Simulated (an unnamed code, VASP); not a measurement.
# AlP: VASP beside the unnamed code

INCAR

```
SYSTEM = AlP
  PREC = Accurate
  ENCUT = 500
  EDIFF = 1E-6
  ISMEAR = 0
  SIGMA = 0.02
  LREAL = .FALSE.
  LASPH = .TRUE.
  NELM = 200
  ALGO = Normal
  ISIF = 2
  LWAVE = .FALSE.
  LCHARG = .FALSE.
  LNONCOLLINEAR = .TRUE.
  MAGMOM = 0 0 0 0 0 0 0 0 0 0 0 0
  LORBIT = 11
  LSORBIT = .TRUE.
  GGA_COMPAT = .FALSE.
  LORBMOM = .TRUE.
  GGA = PE
  NBANDS = 30
```

File KPOINTS:

```
regular mesh
0
G
  8 6 8
  0 0 0
```

The input POSCAR:

```
AlP
1.0
    3.8942773809      0.0000000000      0.0000000000
    0.0000000000      5.5073398878      0.0000000000
    0.0000000000      0.0000000000      3.8942773809
Al P
2 2
Direct
    0.0000000000      0.0000000000      0.0000000000
    0.5000000000      0.5000000000      0.5000000000
    0.0000000000      0.2500000000      0.5000000000
    0.5000000000      0.7500000000      0.0000000000
```

Input for the unnamed code:

```yaml
crystal:
  lattice:
    - [3.8942773809, 0.0, 0.0]
    - [0.0, 5.5073398878, 0.0]
    - [0.0, 0.0, 3.8942773809]
  atoms:
    - { symbol: Al, position: [0.0, 0.0, 0.0] }
    - { symbol: Al, position: [0.5, 0.5, 0.5] }
    - { symbol: P, position: [0.0, 0.25, 0.5] }
    - { symbol: P, position: [0.5, 0.75, 0.0] }
basis:
  ecutwfc: 420
kpoints:
  mp_grid: { grid: [8, 6, 8] }
  band_path:
    path:
      - [[0.0, 0.0, 0.0], [0.0, 1.0, 0.0], [0.25, 1.0, 0.0]]
      - [[0.375, 0.75, -0.375], [0.0, 0.0, 0.0], [0.5, 0.5, 0.0], [0.25, 1.0, -0.25], [0.0, 1.0, 0.0]]
    npoints: 10
hamiltonian:
  xc: pbe
  pseudopotentials: { kind: paw_fr }
scf:
  occupations: { method: gaussian, width: 0.02 }
  n_extra_bands: 16
output:
  forces: true
  stress: true
  eigenvalues: true
magnetization:
  noncollinear: true
  spin_orbit: true
```

Alike in both runs: task single point; functional PBE; k mesh 8 × 6 × 8; occupations gaussian, width 0.02 eV; non-collinear spin, spin-orbit coupling.

```csv
,VASP,unnamed code
version,VASP 6.6.1,unnamed code
potentials or method,"VASP PAW PBE potentials, release 64 (Al, P)","plane waves, PAW"
plane-wave cutoff (eV),500,420
valence electrons in the cell,16,16
```

VASP gave:

```
pressure (GPa) : -0.1
```

Problem. Which values does the unnamed code return?

Solution. Pressure (GPa): 0.0.

The functional is the same, so the differences come from potentials, cutoffs and numerics.

How long it took:

|  | VASP | unnamed code |
| --- | --- | --- |
| wall time | not given | 22 s |
| run on | 1 core | 4 threads |
| processor | Intel Xeon 8259CL | Intel Xeon at 2.7 GHz |
| launch command | `mpirun -np 1 vasp_ncl > vasp.out` | `dft run input.yaml --threads 4 --pin off --max-ram 10240MiB --backend cpu --events-out ev --progress --plain --runs-dir out` |

Each run was timed once on a shared host, so it is rough. A time includes anything else that the run computed. The unnamed code was a development build. These times show the scale of the cost.
